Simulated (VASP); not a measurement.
# MoSeS (v_f.b) in VASP: single point with PBEsol+D3(BJ)

Aim: the single point of MoSeS (v_f.b) with PBEsol+D3(BJ).

Everything below comes from runs of VASP 6.6.1. Logs are shortened: lines on timing, memory, paths and dates and some standing lists are left out, and cuts for length are marked.

### Step 1. The cell of the first run

The cell holds a slab with vacuum, 3 atoms: a = 3.225 Å, b = 3.225 Å, c = 24.520 Å, α = 90.00°, β = 90.00°, γ = 120.00°.

### Step 2. Single point, PBEsol+D3(BJ)

Contents of INCAR:

```
SYSTEM = MoSeS
PREC = Accurate
ENCUT = 400
EDIFF = 1E-6
ISMEAR = 0
SIGMA = 0.04
LREAL = .False.
LASPH = .True.
NELM = 120
ALGO = Normal
ISIF = 2
LWAVE = .False.
LCHARG = .False.
LDIPOL = .True.
IDIPOL = 3
DIPOL = 0.5 0.5 0.620
GGA = PS
IVDW = 12
NBANDS = 20
GGA_COMPAT = .False.
NELMDL = -8
```

Contents of KPOINTS:

```
Automatic mesh
0
Gamma
  12 12 1
  0 0 0
```

Contents of POSCAR:

```
MoSeS
1.0
    3.2249216619      0.0000000000      0.0000000000
   -1.6124608309      2.7928640844      0.0000000000
    0.0000000000      0.0000000000     24.5200000000
Se Mo S
1 1 1
Direct
    0.0000000000      0.0000000000      0.5533512800
    0.3333333333      0.6666666667      0.6216945790
    0.0000000000      0.0000000000      0.6834900928
```

Potentials or basis: VASP PAW PBE potentials, release 64 (Se, Mo_sv, S).

Started as:

```bash
$ cat potpaw_PBE.64/Se/POTCAR potpaw_PBE.64/Mo_sv/POTCAR potpaw_PBE.64/S/POTCAR > POTCAR
$ mpirun -np 1 vasp_std > vasp.out
```

OUTCAR:

```text
SYSTEM = MoSeS
   PREC = Accurate
   ENCUT = 400
   EDIFF = 1E-6
   ISMEAR = 0
   LREAL = .False.
   LASPH = .True.
   NELM = 120
   ISIF = 2
   GGA = PS
   IVDW = 12
   NELMDL = -8
 IVDW          = 12

 ion  position               nearest neighbor table
   1  0.000  0.000  0.553-   2 2.50   2 2.50   2 2.50
   2  0.333  0.667  0.622-   3 2.40   3 2.40   3 2.40   1 2.50   1 2.50   1 2.50
   3  0.000  0.000  0.683-   2 2.40   2 2.40   2 2.40

  LATTYP: Found a hexagonal cell.
 ALAT       =     3.2249216619
 C/A-ratio  =     7.6032854657

  Lattice vectors:

 A1 = (   3.2249216619,   0.0000000000,   0.0000000000)
 A2 = (  -1.6124608309,   2.7928640844,   0.0000000000)
 A3 = (   0.0000000000,   0.0000000000,  24.5200000000)

Analysis of symmetry for initial positions (statically):
=====================================================================
 Subroutine PRICEL returns:
 Original cell was already a primitive cell.

 Routine SETGRP: Setting up the symmetry group for a
 hexagonal supercell.

 Subroutine GETGRP returns: Found  6 space group operations
 (whereof  6 operations were pure point group operations)
 out of a pool of 24 trial point group operations.

The static configuration has the point symmetry C_3v.

Analysis of symmetry for dynamics (positions and initial velocities):
=====================================================================
 Subroutine PRICEL returns:
 Original cell was already a primitive cell.

 Routine SETGRP: Setting up the symmetry group for a
 hexagonal supercell.

 Subroutine GETGRP returns: Found  6 space group operations
 (whereof  6 operations were pure point group operations)
 out of a pool of 24 trial point group operations.

The dynamic configuration has the point symmetry C_3v.

 Subroutine INISYM returns: Found  6 space group operations
 (whereof  6 operations are pure point group operations),
 and found     1 'primitive' translations

----------------------------------------------------------------------------------------

                                     Primitive cell

  volume of cell :     220.8459

  direct lattice vectors                    reciprocal lattice vectors
     3.224921662  0.000000000  0.000000000     0.310085052  0.179027688  0.000000000
    -1.612460831  2.792864084  0.000000000     0.000000000  0.358055376  0.000000000
     0.000000000  0.000000000 24.520000000     0.000000000  0.000000000  0.040783034

  length of vectors
     3.224921662  3.224921662 24.520000000     0.358055376  0.358055376  0.040783034

  position of ions in fractional coordinates (direct lattice)
     0.000000000  0.000000000  0.553351280
     0.333333333  0.666666667  0.621694579
     0.000000000  0.000000000  0.683490093

  ion indices of the primitive-cell ions
   primitive index   ion index
                 1           1
                 2           2
                 3           3

----------------------------------------------------------------------------------------

 KPOINTS: Automatic mesh

Automatic generation of k-mesh.
 Grid dimensions read from file:
 generate k-points for:   12   12    1

 Generating k-lattice:

  Cartesian coordinates                     Fractional coordinates (reciprocal lattice)
     0.025840421  0.014918974  0.000000000     0.083333333  0.000000000  0.000000000
     0.000000000  0.029837948  0.000000000     0.000000000  0.083333333  0.000000000
     0.000000000  0.000000000  0.040783034     0.000000000  0.000000000  1.000000000

  Length of vectors
     0.029837948  0.029837948  0.040783034

  Shift w.r.t. Gamma in fractional coordinates (k-lattice)
     0.000000000  0.000000000  0.000000000

 Subroutine IBZKPT returns following result:
 ===========================================

 Found     19 irreducible k-points:

 Following reciprocal coordinates:
            Coordinates               Weight
  0.000000  0.000000  0.000000      1.000000
  0.083333 -0.000000  0.000000      6.000000
  0.166667  0.000000  0.000000      6.000000
  0.250000  0.000000  0.000000      6.000000
  0.333333  0.000000  0.000000      6.000000
  0.416667 -0.000000  0.000000      6.000000
[... 11 lines left out ...]
  0.333333  0.250000  0.000000     12.000000
  0.333333  0.333333  0.000000      2.000000
   k-points           NKPTS =     19   k-points in BZ     NKDIM =     19   number of bands    NBANDS=     20
   number of dos      NEDOS =    301   number of ions     NIONS =      3
   total plane-waves  NPLWV =  92160
   dimension x,y,z NGX =    24 NGY =   24 NGZ =  160
   dimension x,y,z NGXF=    48 NGYF=   48 NGZF=  320
   ions per type =               1   1   1
   NGX,Y,Z   is equivalent  to a cutoff of  12.37, 12.37, 10.85 a.u.
   NGXF,Y,Z  is equivalent  to a cutoff of  24.74, 24.74, 21.70 a.u.
 SYSTEM =  MoSeS
   PREC   = accura    normal or accurate (medium, high low for compatibility)
   ISTART =      0    job   : 0-new  1-cont  2-samecut
   ICHARG =      2    charge: 1-file 2-atom 10-const
   ISPIN  =      1    spin polarized calculation?
   LNONCOLLINEAR =      F non collinear calculations
   LSORBIT =      F    spin-orbit coupling
   LASPH  =      T    aspherical Exc in radial PAW
   ENCUT  =  400.0 eV  29.40 Ry    5.42 a.u.   5.26  5.26 39.99*2*pi/ulx,y,z
   NELM   =    120;   NELMIN=  2; NELMDL= -8     # of ELM steps
   EDIFF  = 0.1E-05   stopping-criterion for ELM
   LREAL  =      F    real-space projection
   EDIFFG = 0.1E-04   stopping-criterion for IOM
   NSW    =      0    number of steps for IOM
   IBRION =     -1    ionic relax: 0-MD 1-quasi-New 2-CG
   NFREE  =      0    steps in history (QN), initial steepest desc. (CG)
   ISIF   =      2    stress and relaxation
   ISYM   =      2    0-nonsym 1-usesym 2-fastsym
   POTIM  = 0.5000    time-step for ionic-motion
   TEBEG  =    0.0;   TEEND  =   0.0 temperature during run
   PSTRESS=    0.0 pullay stress
   NELECT =      26.0000    total number of electrons
   NUPDOWN=      -1.0000    fix difference up-down
   EMIN   =  10.00;   EMAX   =-10.00  energy-range for DOS
   EFERMI =   0.00;   METHOD = LEGACY
   ISMEAR =     0;   SIGMA  =   0.04  broadening in eV -4-tet -1-fermi 0-gaus
   EFERMI_NEDOS =   21; number of points for ismear=-14 and -15
   IALGO  =     38    algorithm
   IMIX   =      4    mixing-type and parameters
     AMIX     =   0.40;   BMIX     =  1.00
     AMIX_MAG =   1.60;   BMIX_MAG =  1.00
  volume/ion in A,a.u.               =      73.62       496.78
  Fermi-wavevector in a.u.,A,eV,Ry     =   0.802360  1.516241  8.759188  0.643782
  Thomas-Fermi vector in A             =   1.910023
   LORBIT       =      0    0 simple, 1 ext, 2 COOP (PROOUT), +10 PAW based schemes
   GGA     = PS    functional components
   LHFCALC =     F    Hartree Fock is set to
   AEXX    =    0.0000 exact exchange contribution
   IVDW    =    12    specifies the selected vdW correction
   LEPSILON=     F    determine dielectric tensor
   LRPA    =     F    only Hartree local field effects (RPA)
 non-spin polarized calculation
 Gauss-broadening in eV      SIGMA  =   0.04
  energy-cutoff  :      400.00
  volume of cell :      220.85
 maximum number of plane-waves:      4032
 NGX is ok and might be reduce to    24
   NGX = 11   NGY = 11   NGZ = 79

 dipolmoment           0.000000      0.000000     -0.000019 electrons x Angstroem

 number of electron      26.0000002 magnetization

 dipolmoment           0.000000      0.000000      0.034137 electrons x Angstroem

 Free energy of the ion-electron system (eV)
  ---------------------------------------------------
  ext. energy  EPLUGINS =         0.00000000
  ---------------------------------------------------
  free energy    TOTEN  =       -22.47454624 eV

  energy without entropy =      -22.47454624  energy(sigma->0) =      -22.47454624

 E-fermi :  -2.2126     XC(G=0):  -3.2074

 val. band max:       -2.5961075460   @ k =   0.0000   0.0000   0.0000
 cond. band min:      -1.0035297291   @ k =   0.3333   0.3333   0.0000
 fundamental gap:      1.5925778169
 Fermi energy:        -2.2126431826

 k-point     1 :       0.0000    0.0000    0.0000
  band No.  band energies     occupation
      1     -63.2787      2.00000
      2     -37.4848      2.00000
      3     -37.2704      2.00000
      4     -37.2704      2.00000
      5     -16.9323      2.00000
      6     -15.5306      2.00000
[... 12 lines left out ...]
     19       3.0595      0.00000
     20       3.1218      0.00000

 k-point     2 :       0.0833   -0.0000    0.0000
  band No.  band energies     occupation
      1     -63.2766      2.00000
      2     -37.4802      2.00000
      3     -37.2936      2.00000
      4     -37.2757      2.00000
      5     -16.8306      2.00000
      6     -15.4822      2.00000
[... 12 lines left out ...]
     19       3.2360      0.00000
     20       3.2786      0.00000

 k-point     3 :       0.1667    0.0000    0.0000
  band No.  band energies     occupation
      1     -63.2707      2.00000
      2     -37.4675      2.00000
      3     -37.3559      2.00000
      4     -37.2900      2.00000
      5     -16.5400      2.00000
      6     -15.3447      2.00000
[... 12 lines left out ...]
     19       3.6303      0.00000
     20       3.6960      0.00000

 k-point     4 :       0.2500    0.0000    0.0000
  band No.  band energies     occupation
      1     -63.2626      2.00000
      2     -37.4501      2.00000
      3     -37.4397      2.00000
      4     -37.3094      2.00000
      5     -16.1059      2.00000
      6     -15.1420      2.00000
[... 314 lines left out ...]
 k-point    18 :       0.3333    0.2500    0.0000
  band No.  band energies     occupation
      1     -63.2434      2.00000
      2     -37.5474      2.00000
      3     -37.4440      2.00000
      4     -37.4088      2.00000
      5     -14.8435      2.00000
      6     -14.5288      2.00000
[... 12 lines left out ...]
     19       5.3313      0.00000
     20       6.4724      0.00000

 k-point    19 :       0.3333    0.3333    0.0000
  band No.  band energies     occupation
      1     -63.2423      2.00000
      2     -37.5234      2.00000
      3     -37.4822      2.00000
      4     -37.4065      2.00000
      5     -14.7645      2.00000
      6     -14.4814      2.00000
[... 12 lines left out ...]
     19       4.6257      0.00000
     20       6.8484      0.00000

------------------------ aborting loop because EDIFF is reached ----------------------------------------

 vacuum level on the upper side and lower side of the slab       (xc-potential included)         0.326        -0.342

 Edisp (eV)   -0.78834

 E8    (eV) :    -0.5279

  FORCE on cell =-STRESS in cart. coord.  units (eV):
  Direction    XX          YY          ZZ          XY          YZ          ZX
  --------------------------------------------------------------------------------------
  -------------------------------------------------------------------------------------
  Total      -1.28460    -1.28460     0.24707    -0.00000    -0.00000    -0.00000
  in kB      -9.31941    -9.31941     1.79239    -0.00000    -0.00000    -0.00000
  external pressure =       -5.62 kB  Pullay stress =        0.00 kB

 VOLUME and BASIS-vectors are now :
 -----------------------------------------------------------------------------
  energy-cutoff  :      400.00
  volume of cell :      220.85
      direct lattice vectors                 reciprocal lattice vectors
     3.224921662  0.000000000  0.000000000     0.310085052  0.179027688  0.000000000
    -1.612460831  2.792864084  0.000000000     0.000000000  0.358055376  0.000000000
     0.000000000  0.000000000 24.520000000     0.000000000  0.000000000  0.040783034

 POSITION                                       TOTAL-FORCE (eV/Angst)
 -----------------------------------------------------------------------------------
      0.00000      0.00000     13.56817        -0.000000      0.000000     -0.210699
     -0.00000      1.86191     15.24395         0.000000     -0.000000      0.202812
      0.00000      0.00000     16.75918        -0.000000      0.000000      0.007887
 -----------------------------------------------------------------------------------
    total drift:                                0.000000     -0.000000      0.000601

  FREE ENERGIE OF THE ION-ELECTRON SYSTEM (eV)
  ---------------------------------------------------
  free  energy   TOTEN  =       -23.2628845021 eV

  energy  without entropy=      -23.2628845021  energy(sigma->0) =      -23.26288450

 vacuum level on the upper side and lower side of the slab         3.430         2.743
```

It took 3.1 min on 1 thread of AMD EPYC 7R13, shared host; peak memory 0.27 GiB.

What came out:

```yaml
Free_energy: -23.2629 eV
Largest_force: 0.211 eV/Å
Band_gap_on_the_k_mesh: 1.59 eV, indirect (least direct gap 1.61 eV)
Dispersion_energy_per_atom: -0.263 eV
```

Forces in eV/Å, atoms in the order of the input:
```
Se   0.000  0.000 -0.211
Mo   0.000  0.000  0.203
S    0.000  0.000  0.008
```

Caveat: the PAW data sets were made with another functional, which shifts forces and pressure a little.
